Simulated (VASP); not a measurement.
B16P16H (a cell with a defect), 33 atoms in the cell. The cell holds a defect, 33 atoms: a = 7.878 Å, b = 7.878 Å, c = 7.878 Å, α = 109.47°, β = 109.47°, γ = 109.47°. 

| Item | Value |
| --- | --- |
| Program | VASP 6.6.1 |
| Task | single point |
| Functional | PBE |
| Potentials or basis | VASP PAW PBE potentials, release 64 (B, P, H) |
| Cutoff | 420 eV |
| k mesh | 1 × 1 × 1 |
| Occupations | fermi-dirac, width 0.01 eV |
| Spin | no spin polarisation |
| Dipole correction | no |
| Charge | -1 |
| Further INCAR settings | LREAL = Auto; ALGO = Normal; EDIFF = 1e-06; NBANDS = 86; NELECT = 130.0 |

Potentials or basis: VASP PAW PBE potentials, release 64 (B, P, H).

The run is started by

```sh
$ cat potpaw_PBE.64/B/POTCAR potpaw_PBE.64/P/POTCAR potpaw_PBE.64/H/POTCAR > POTCAR
$ mpirun -np 1 vasp_gam > vasp.out
```

Hardware: 1 thread of Intel Xeon 8481C, with other jobs on the host.

Problem. Estimate the wall time of this run.

Solution. Wall time 68 s on 1 thread of Intel Xeon 8481C, with other jobs on the host, peak memory 0.37 GiB. Counts: scf iterations 14, k points 1.
